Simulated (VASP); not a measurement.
Ni, 1 atom in the cell. It takes space group Im-3m (No. 229, cubic). The conventional cell has a = 2.605 Å, b = 2.605 Å, c = 2.605 Å, α = 90.00°, β = 90.00°, γ = 90.00°. Within 3.0 Å of Ni (site symmetry m-3m) lie 14 Ni at 2.26 to 2.61 Å. This isn't the form of Ni at room conditions, which is fcc.

```yaml
Program: VASP 6.6.1
Task: relaxation of cell and atoms
Functional: PBE
Potentials_or_basis: VASP PAW PBE potentials, release 64 (Ni)
Cutoff: 600 eV
k_mesh: 21 × 21 × 21
Occupations: fermi-dirac, width 0.08 eV
Spin: collinear spin, ferromagnetic start
Starting_moments: "[1.0] μB"
Target_pressure: 69 GPa
Dipole_correction: no
Further_INCAR_settings: ALGO = Normal; EDIFF = 1e-07; IBRION = 2; EDIFFG = -0.005; NSW = 32; ISIF = 3
```

Potentials or basis: VASP PAW PBE potentials, release 64 (Ni).

Run with:

```sh
$ cat potpaw_PBE.64/Ni/POTCAR > POTCAR
$ mpirun -np 1 vasp_std > vasp.out
```

Hardware: 1 thread of Intel Xeon 8259CL (shared host).

Problem. How long does it take, and how much memory?

Solution. It took 3.8 min on 1 thread of Intel Xeon 8259CL, with other jobs on the host, peak memory 0.18 GiB. Counts: scf iterations 32, k points 286, ion steps 3.
